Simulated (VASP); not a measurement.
Here is a VASP 6.6.1 calculation.

File INCAR:

```
SYSTEM = AlN
PREC = Accurate
ENCUT = 600
EDIFF = 1E-6
ISMEAR = 0
SIGMA = 0.05
LREAL = .False.
LASPH = .True.
NELM = 120
ALGO = Normal
ISIF = 2
LWAVE = .False.
LCHARG = .False.
GGA = PE
NBANDS = 16
GGA_COMPAT = .False.
```

KPOINTS

```
regular mesh
0
Gamma
  8 8 6
  0 0 0
```

POSCAR

```
AlN
1.0
    3.1107606290      0.0000000000      0.0000000000
   -1.5553803145      2.6939977298      0.0000000000
    0.0000000000      0.0000000000      4.9787706144
Al N
2 2
Direct
    0.3333333333      0.6666666667      0.0015708995
    0.6666666667      0.3333333333      0.5015708995
    0.3333333333      0.6666666667      0.3834291005
    0.6666666667      0.3333333333      0.8834291005
```

Potentials or basis: VASP PAW PBE potentials, release 64 (Al, N).

Command:

```sh
$ cat potpaw_PBE.64/Al/POTCAR potpaw_PBE.64/N/POTCAR > POTCAR
$ mpirun -np 1 vasp_std > vasp.out
```

Question: What does it give for the largest force?

Answer: 0.006 eV/Å.

Question: What does it give for the pressure?

Answer: 3.7 GPa.

Question: Estimate the band gap on the k mesh.

Answer: 4.21 eV.

Stress tensor (GPa, compression positive):
```
3.63 0.00 0.00
0.00 3.63 0.00
0.00 0.00 3.84
```

Caveat: the cell stands under pressure. PBE gaps usually lie below the measured ones, often by a third to a half.

The PBE single point behind this (4 atoms in its input) took 52 s of wall time on one MPI rank of Intel Xeon 8259CL. The host was shared with other jobs, which can slow a run.
